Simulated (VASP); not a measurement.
# BiAu in VASP: further runs

Runs on BiAu. Level: r2SCAN. Tasks: single point.

Everything below comes from runs of VASP 6.6.1. Logs are shortened: lines on timing, memory, paths and dates and some standing lists are left out, and cuts for length are marked.

## (1) The cell of the first run

It takes space group F-43m (No. 216, cubic). The conventional cell has a = 6.518 Å, b = 6.518 Å, c = 6.518 Å, α = 90.00°, β = 90.00°, γ = 90.00°. Au (site symmetry -43m) has 4 Bi at 2.82 Å within 3.7 Å. Bi (site symmetry -43m) has 4 Au at 2.82 Å within 3.7 Å.

## (2) Single point, r2SCAN (34.61 Å³/atom)

POSCAR

```
BiAu
1.0
    0.0000000000      3.2587507238      3.2587507238
    3.2587507238      0.0000000000      3.2587507238
    3.2587507238      3.2587507238      0.0000000000
Au Bi
1 1
Direct
    0.0000000000      0.0000000000      0.0000000000
    0.2500000000      0.2500000000      0.2500000000
```

INCAR.step1

```
PREC = Accurate ; ENCUT = 520
ISMEAR = 0 ; SIGMA = 0.05
LREAL = F ; LASPH = T
NELM = 80 ; NBANDS = 20
GGA = PE ; ALGO = Normal
EDIFF = 1E-4 ; LWAVE = T
LCHARG = F
```

INCAR.step2

```
PREC = Accurate ; ENCUT = 520
EDIFF = 1E-6 ; ISMEAR = 0
SIGMA = 0.05 ; LREAL = F
LASPH = T ; NELM = 80
ALGO = Normal ; ISIF = 2
LWAVE = F ; LCHARG = F
METAGGA = R2SCAN ; LMIXTAU = T
NBANDS = 20 ; ISTART = 1
```

KPOINTS

```
regular mesh
0
Gamma
  10 10 10
```

Potentials or basis: VASP PAW PBE potentials, release 64 (Au, Bi_d).

Run with:

```bash
> cat potpaw_PBE.64/Au/POTCAR potpaw_PBE.64/Bi_d/POTCAR > POTCAR
> cp INCAR.step1 INCAR
> mpirun -np 1 vasp_std > vasp.out
> cp INCAR.step2 INCAR
> mpirun -np 1 vasp_std > vasp.out
```

OUTCAR:

```text
PREC = Accurate
   ENCUT = 520
   EDIFF = 1E-6
   ISMEAR = 0
   LREAL = F
   LASPH = T
   NELM = 80
   ISIF = 2
   METAGGA = R2SCAN
   ISTART = 1

 ion  position               nearest neighbor table
   1  0.000  0.000  0.000-   2 2.82   2 2.82   2 2.82   2 2.82
   2  0.250  0.250  0.250-   1 2.82   1 2.82   1 2.82   1 2.82

  LATTYP: Found a face centered cubic cell.
 ALAT       =     6.5175014476

  Lattice vectors:

 A1 = (   0.0000000000,   3.2587507238,   3.2587507238)
 A2 = (   3.2587507238,   0.0000000000,   3.2587507238)
 A3 = (   3.2587507238,   3.2587507238,   0.0000000000)

Analysis of symmetry for initial positions (statically):
=====================================================================
 Subroutine PRICEL returns:
 Original cell was already a primitive cell.

 Routine SETGRP: Setting up the symmetry group for a
 face centered cubic supercell.

 Subroutine GETGRP returns: Found 24 space group operations
 (whereof 24 operations were pure point group operations)
 out of a pool of 48 trial point group operations.

The static configuration has the point symmetry T_d .

Analysis of symmetry for dynamics (positions and initial velocities):
=====================================================================
 Subroutine PRICEL returns:
 Original cell was already a primitive cell.

 Routine SETGRP: Setting up the symmetry group for a
 face centered cubic supercell.

 Subroutine GETGRP returns: Found 24 space group operations
 (whereof 24 operations were pure point group operations)
 out of a pool of 48 trial point group operations.

The dynamic configuration has the point symmetry T_d .

 Subroutine INISYM returns: Found 24 space group operations
 (whereof 24 operations are pure point group operations),
 and found     1 'primitive' translations

----------------------------------------------------------------------------------------

                                     Primitive cell

  volume of cell :      69.2123

  direct lattice vectors                    reciprocal lattice vectors
     0.000000000  3.258750724  3.258750724    -0.153433031  0.153433031  0.153433031
     3.258750724  0.000000000  3.258750724     0.153433031 -0.153433031  0.153433031
     3.258750724  3.258750724  0.000000000     0.153433031  0.153433031 -0.153433031

  length of vectors
     4.608569470  4.608569470  4.608569470     0.265753805  0.265753805  0.265753805

  position of ions in fractional coordinates (direct lattice)
     0.000000000  0.000000000  0.000000000
     0.250000000  0.250000000  0.250000000

  ion indices of the primitive-cell ions
   primitive index   ion index
                 1           1
                 2           2

----------------------------------------------------------------------------------------

 KPOINTS: regular mesh

Automatic generation of k-mesh.
 Grid dimensions read from file:
 generate k-points for:   10   10   10

 Generating k-lattice:

  Cartesian coordinates                     Fractional coordinates (reciprocal lattice)
    -0.015343303  0.015343303  0.015343303     0.100000000  0.000000000  0.000000000
     0.015343303 -0.015343303  0.015343303     0.000000000  0.100000000  0.000000000
     0.015343303  0.015343303 -0.015343303     0.000000000  0.000000000  0.100000000

  Length of vectors
     0.026575380  0.026575380  0.026575380

  Shift w.r.t. Gamma in fractional coordinates (k-lattice)
     0.000000000  0.000000000  0.000000000

 Subroutine IBZKPT returns following result:
 ===========================================

 Found     47 irreducible k-points:

 Following reciprocal coordinates:
            Coordinates               Weight
  0.000000  0.000000  0.000000      1.000000
  0.100000  0.000000  0.000000      8.000000
  0.200000  0.000000  0.000000      8.000000
  0.300000  0.000000  0.000000      8.000000
  0.400000  0.000000  0.000000      8.000000
  0.500000  0.000000  0.000000      4.000000
[... 16 lines left out ...]
  0.300000  0.300000  0.000000      6.000000
  0.400000  0.300000  0.000000     24.000000
 [... further k-points ...]
   k-points           NKPTS =     47   k-points in BZ     NKDIM =     47   number of bands    NBANDS=     20
   number of dos      NEDOS =    301   number of ions     NIONS =      2
   total plane-waves  NPLWV =  46656
   dimension x,y,z NGX =    36 NGY =   36 NGZ =   36
   dimension x,y,z NGXF=    72 NGYF=   72 NGZF=   72
   ions per type =               1   1
   NGX,Y,Z   is equivalent  to a cutoff of  12.99, 12.99, 12.99 a.u.
   NGXF,Y,Z  is equivalent  to a cutoff of  25.97, 25.97, 25.97 a.u.
 SYSTEM =  unknown system
   PREC   = accura    normal or accurate (medium, high low for compatibility)
   ISTART =      1    job   : 0-new  1-cont  2-samecut
   ICHARG =      0    charge: 1-file 2-atom 10-const
   ISPIN  =      1    spin polarized calculation?
   LNONCOLLINEAR =      F non collinear calculations
   LSORBIT =      F    spin-orbit coupling
[... 78 lines left out ...]
      6      -7.7676      2.00000
[... 12 lines left out ...]
     19      12.0012      0.00000
     20      14.0836      0.00000

 k-point     3 :       0.2000    0.0000    0.0000
  band No.  band energies     occupation
      1     -19.3185      2.00000
      2     -19.3163      2.00000
      3     -19.3163      2.00000
      4     -19.2840      2.00000
      5     -19.2840      2.00000
      6      -7.6121      2.00000
[... 12 lines left out ...]
     19      12.5354      0.00000
     20      13.9462      0.00000

 k-point     4 :       0.3000    0.0000    0.0000
  band No.  band energies     occupation
      1     -19.3195      2.00000
      2     -19.3154      2.00000
      3     -19.3154      2.00000
      4     -19.2833      2.00000
      5     -19.2833      2.00000
      6      -7.4052      2.00000
[... 12 lines left out ...]
     19      12.1744      0.00000
     20      14.2530      0.00000

 k-point     5 :       0.4000    0.0000    0.0000
  band No.  band energies     occupation
      1     -19.3203      2.00000
      2     -19.3147      2.00000
      3     -19.3147      2.00000
      4     -19.2827      2.00000
      5     -19.2827      2.00000
      6      -7.2237      2.00000
[... 12 lines left out ...]
     19      12.9825      0.00000
     20      15.0181      0.00000

 k-point     6 :       0.5000    0.0000    0.0000
  band No.  band energies     occupation
      1     -19.3207      2.00000
      2     -19.3144      2.00000
      3     -19.3144      2.00000
      4     -19.2825      2.00000
      5     -19.2825      2.00000
      6      -7.1505      2.00000
[... 12 lines left out ...]
     19      13.9820      0.00000
     20      15.5660      0.00000

 k-point     7 :       0.1000    0.1000    0.0000
  band No.  band energies     occupation
      1     -19.3182      2.00000
      2     -19.3166      2.00000
      3     -19.3166      2.00000
      4     -19.2848      2.00000
      5     -19.2840      2.00000
      6      -7.7485      2.00000
[... 12 lines left out ...]
     19      12.1678      0.00000
     20      13.2660      0.00000
[... 277 lines left out ...]
 k-point    20 :      -0.4000    0.2000    0.0000
  band No.  band energies     occupation
      1     -19.3197      2.00000
      2     -19.3158      2.00000
      3     -19.3134      2.00000
      4     -19.2831      2.00000
      5     -19.2816      2.00000
      6      -7.0570      2.00000
[... 12 lines left out ...]
     19      13.7052      0.00000
     20      14.8432      0.00000

 k-point    21 :      -0.3000    0.2000    0.0000
  band No.  band energies     occupation
      1     -19.3190      2.00000
      2     -19.3159      2.00000
      3     -19.3143      2.00000
      4     -19.2826      2.00000
      5     -19.2826      2.00000
      6      -7.1602      2.00000
[... 12 lines left out ...]
     19      13.8979      0.00000
     20      14.4017      0.00000

 k-point    22 :      -0.2000    0.2000    0.0000
  band No.  band energies     occupation
      1     -19.3191      2.00000
      2     -19.3155      2.00000
      3     -19.3153      2.00000
      4     -19.2836      2.00000
      5     -19.2827      2.00000
      6      -7.3332      2.00000
[... 12 lines left out ...]
     19      13.4014      0.00000
     20      14.5834      0.00000

 k-point    23 :       0.3000    0.3000    0.0000
  band No.  band energies     occupation
      1     -19.3236      2.00000
      2     -19.3128      2.00000
      3     -19.3128      2.00000
      4     -19.2858      2.00000
      5     -19.2802      2.00000
      6      -7.2594      2.00000
[... 12 lines left out ...]
     19      12.9657      0.00000
     20      16.1796      0.00000

 k-point    24 :       0.4000    0.3000    0.0000
  band No.  band energies     occupation
      1     -19.3243      2.00000
      2     -19.3124      2.00000
      3     -19.3120      2.00000
      4     -19.2858      2.00000
      5     -19.2794      2.00000
      6      -7.1129      2.00000
[... 12 lines left out ...]
     19      14.4127      0.00000
     20      16.4830      0.00000

 [... further k-points ...]

------------------------ aborting loop because EDIFF is reached ----------------------------------------

  FORCE on cell =-STRESS in cart. coord.  units (eV):
  Direction    XX          YY          ZZ          XY          YZ          ZX
  --------------------------------------------------------------------------------------
  -------------------------------------------------------------------------------------
  Total       -1.4040068     -1.4040068     -1.4040068      0.0000000      0.0000000      0.0000000
  in kB      -32.5009742    -32.5009742    -32.5009742      0.0000000      0.0000000      0.0000000
  external PRESSURE =     -32.5009742 kB  Pullay stress =       0.0000000 kB

 VOLUME and BASIS-vectors are now :
 -----------------------------------------------------------------------------
  energy-cutoff  :      520.00
  volume of cell :       69.21
      direct lattice vectors                 reciprocal lattice vectors
     0.000000000  3.258750724  3.258750724    -0.153433031  0.153433031  0.153433031
     3.258750724  0.000000000  3.258750724     0.153433031 -0.153433031  0.153433031
     3.258750724  3.258750724  0.000000000     0.153433031  0.153433031 -0.153433031

 POSITION                                       TOTAL-FORCE (eV/Angst)
 -----------------------------------------------------------------------------------
      0.00000      0.00000      0.00000         0.000000     -0.000000     -0.000000
      1.62938      1.62938      1.62938        -0.000000      0.000000      0.000000
 -----------------------------------------------------------------------------------
    total drift:                               -0.000000     -0.000000     -0.000000

  FREE ENERGIE OF THE ION-ELECTRON SYSTEM (eV)
  ---------------------------------------------------
  free  energy   TOTEN  =      -108.5148736097 eV

  energy  without entropy=     -108.5129913344  energy(sigma->0) =     -108.51393247
```

Run time: 84 s. Hardware: 1 thread of Intel Xeon 6975P-C (Granite Rapids), shared host; peak memory 0.26 GiB.

What came out:

```yaml
Free_energy: -108.5149 eV
Pressure: -3.3 GPa
Band_gap_on_the_k_mesh: zero (bands 13 and 14 overlap by 3.44 eV)
```

Levels at points of the mesh, in eV from the Fermi level:
```csv
k point,band 11,band 12,band 13,band 14,band 15,band 16
"(0.00, 0.00, 0.00)",-4.04,0.70,2.52,2.52,2.52,5.78
"(0.50, 0.00, 0.00)",-4.02,-3.77,1.06,1.06,2.21,6.73
"(0.50, 0.50, 0.00)",-3.73,-3.49,-0.74,-0.74,3.62,3.67
```

Caveat: the cell stands under tension; the PAW data sets were made with another functional, which shifts forces and pressure a little; spin-orbit coupling is left out, which moves the levels of the heavy elements.

## (3) Single point, r2SCAN

This run uses another cell than the first one, of 32.67 Å³/atom.

POSCAR

```
BiAu
1.0
    0.0000000000      3.2179398492      3.1860790586
    3.1860790586      0.0000000000      3.1860790586
    3.1860790586      3.2179398492      0.0000000000
Au Bi
1 1
Direct
    0.0000000000      0.0000000000      0.0000000000
    0.2500000000      0.2500000000      0.2500000000
```

INCAR.step1

```
ALGO     = Normal         # electronic algorithm
EDIFF    = 1E-4           # SCF threshold, eV
ENCUT    = 520            # plane-wave cutoff, eV
GGA      = PE             # functional
ISMEAR   = 0              # smearing method
LASPH    = True           # aspherical terms in the spheres
LCHARG   = False          # write CHGCAR
LREAL    = False          # projectors in reciprocal space
LWAVE    = True           # write WAVECAR
NBANDS   = 20             # bands
NELM     = 80             # most SCF steps
PREC     = Accurate       # precision mode
SIGMA    = 0.05           # smearing width, eV
```

INCAR.step2

```
ALGO     = Normal         # electronic algorithm
EDIFF    = 1E-6           # SCF threshold, eV
ENCUT    = 520            # plane-wave cutoff, eV
ISIF     = 2              # what is computed and relaxed
ISMEAR   = 0              # smearing method
ISTART   = 1            
LASPH    = True           # aspherical terms in the spheres
LCHARG   = False          # write CHGCAR
LMIXTAU  = True         
LREAL    = False          # projectors in reciprocal space
LWAVE    = False          # write WAVECAR
METAGGA  = R2SCAN         # meta-GGA
NBANDS   = 20             # bands
NELM     = 80             # most SCF steps
PREC     = Accurate       # precision mode
SIGMA    = 0.05           # smearing width, eV
```

KPOINTS

```
k-points
0
Gamma
  10 10 10
```

Potentials or basis: VASP PAW PBE potentials, release 64 (Au, Bi_d).

Run with:

```bash
> cat potpaw_PBE.64/Au/POTCAR potpaw_PBE.64/Bi_d/POTCAR > POTCAR
> cp INCAR.step1 INCAR
> mpirun -np 1 vasp_std > vasp.out
> cp INCAR.step2 INCAR
> mpirun -np 1 vasp_std > vasp.out
```

Run time: 2.9 min. Hardware: 1 thread of Intel Xeon 6975P-C (Granite Rapids), shared host; peak memory 0.3 GiB.

The run converged. Its results:

```yaml
Free_energy: -108.5609 eV
Pressure: -0.5 GPa
Band_gap_on_the_k_mesh: zero (bands 13 and 14 overlap by 3.74 eV)
```

Levels at points of the mesh, in eV from the Fermi level:
```tsv
k point	band 9	band 10	band 11	band 12	band 13	band 14	band 15	band 16	band 17	band 18
(0.00, 0.00, 0.00)	-5.12	-4.22	-4.21	1.01	2.75	2.79	2.79	5.90	5.90	5.90
(0.50, 0.00, 0.00)	-4.66	-4.19	-4.19	-3.91	1.13	1.19	2.42	6.88	6.95	7.66
(0.50, 0.50, 0.00)	-4.48	-4.17	-3.86	-3.60	-0.84	-0.80	3.69	3.79	11.08	11.57
(0.50, 0.00, 0.50)	-4.49	-4.16	-3.88	-3.64	-0.77	-0.77	3.74	3.86	11.03	11.61
```

Caveat: the PAW data sets were made with another functional, which shifts forces and pressure a little; spin-orbit coupling is left out, which moves the levels of the heavy elements.

## (4) Single point, r2SCAN (atom 2 (Bi) moved 0.12 Å along z)

POSCAR

```
BiAu
1.0
    0.0000000000      3.1860790586      3.1860790586
    3.1860790586      0.0000000000      3.1860790586
    3.1860790586      3.1860790586      0.0000000000
Au Bi
1 1
Direct
    0.0000000000      0.0000000000      0.0000000000
    0.2688319244      0.2688319244      0.2311680756
```

INCAR.step1

```
SYSTEM = BiAu
PREC     = Accurate       ! precision mode
ENCUT    = 520            ! plane-wave cutoff, eV
ISMEAR   = 0              ! smearing method
SIGMA    = 0.05           ! smearing width, eV
LREAL    = .False.        ! projectors in reciprocal space
LASPH    = .True.         ! aspherical terms in the spheres
NELM     = 80             ! most SCF steps
NBANDS   = 20             ! bands
GGA      = PE             ! functional
ALGO     = Normal         ! electronic algorithm
EDIFF    = 1E-4           ! SCF threshold, eV
LWAVE    = .True.         ! write WAVECAR
LCHARG   = .False.        ! write CHGCAR
```

INCAR.step2

```
SYSTEM = BiAu
PREC     = Accurate       ! precision mode
ENCUT    = 520            ! plane-wave cutoff, eV
EDIFF    = 1E-7           ! SCF threshold, eV
ISMEAR   = 0              ! smearing method
SIGMA    = 0.05           ! smearing width, eV
LREAL    = .False.        ! projectors in reciprocal space
LASPH    = .True.         ! aspherical terms in the spheres
NELM     = 80             ! most SCF steps
ALGO     = Normal         ! electronic algorithm
ISIF     = 2              ! what is computed and relaxed
LWAVE    = .False.        ! write WAVECAR
LCHARG   = .False.        ! write CHGCAR
METAGGA  = R2SCAN         ! meta-GGA
LMIXTAU  = .True.       
NBANDS   = 20             ! bands
ISTART   = 1
```

KPOINTS

```
regular mesh
0
Gamma
  10 10 10
  0 0 0
```

Run with:

```bash
> cat potpaw_PBE.64/Au/POTCAR potpaw_PBE.64/Bi_d/POTCAR > POTCAR
> cp INCAR.step1 INCAR
> mpirun -np 1 vasp_std > vasp.out
> cp INCAR.step2 INCAR
> mpirun -np 1 vasp_std > vasp.out
```

Wall time 5.3 min (1 thread of Intel Xeon 6975P-C (Granite Rapids), shared host); peak memory 0.38 GiB.

Results (log left out):

* Free energy: -108.5220 eV
* Pressure: 0.4 GPa
* Largest force: 0.666 eV/Å
* Band gap on the k mesh: zero (bands 13 and 14 overlap by 3.76 eV)

Forces in eV/Å, atoms in the order of the input:
```
Au   0.000  0.000  0.666
Bi   0.000  0.000 -0.666
```

Stress tensor (GPa, compression positive):
```
 0.52 -2.75  0.00
-2.75  0.52  0.00
 0.00  0.00  0.18
```

Levels at points of the mesh, in eV from the Fermi level:
| k point | band 11 | band 12 | band 13 | band 14 | band 15 | band 16 |
| --- | --- | --- | --- | --- | --- | --- |
| (0.00, 0.00, 0.00) | -4.24 | 1.07 | 2.77 | 2.79 | 2.86 | 5.83 |
| (0.50, 0.00, 0.00) | -4.21 | -3.98 | 0.93 | 1.24 | 2.59 | 6.72 |
| (0.00, 0.00, 0.50) | -4.16 | -3.90 | 1.11 | 1.41 | 2.35 | 6.65 |
| (0.50, 0.50, 0.00) | -3.90 | -3.62 | -0.88 | -0.76 | 3.59 | 3.96 |
| (0.00, 0.50, 0.50) | -3.91 | -3.62 | -0.81 | -0.79 | 3.70 | 3.83 |

Caveat: the cell differs from its parent crystal (atom 2 (Bi) moved 0.12 Å along z); the PAW data sets were made with another functional, which shifts forces and pressure a little; spin-orbit coupling is left out, which moves the levels of the heavy elements.

## (5) The runs side by side

| cell | gap on the mesh (eV) | pressure (GPa) |
| --- | --- | --- |
| a = 4.609 Å, angles 60.0°, 2 atoms, atomic positions A | none | -3.3 |
| a = 4.528, b = 4.506 Å, angles 60.2, 59.7, 60.2°, 2 atoms, atomic positions A | none | -0.5 |
| a = 4.506 Å, angles 60.0°, 2 atoms, atomic positions B | none | 0.4 |

Alike in all rows: task single point; level r2SCAN; potentials or basis VASP PAW PBE potentials, release 64 (Au, Bi_d); no spin polarisation; k mesh 10 × 10 × 10; cutoff (eV) 520; smearing gaussian 0.05 eV.

Caveats: the PAW data sets were made with another functional, which shifts forces and pressure a little; spin-orbit coupling is left out, which moves the levels of the heavy elements; the cell stands under tension (at least some runs).

Total energies depend on the potentials used, so only differences within one code and one set of settings carry meaning.
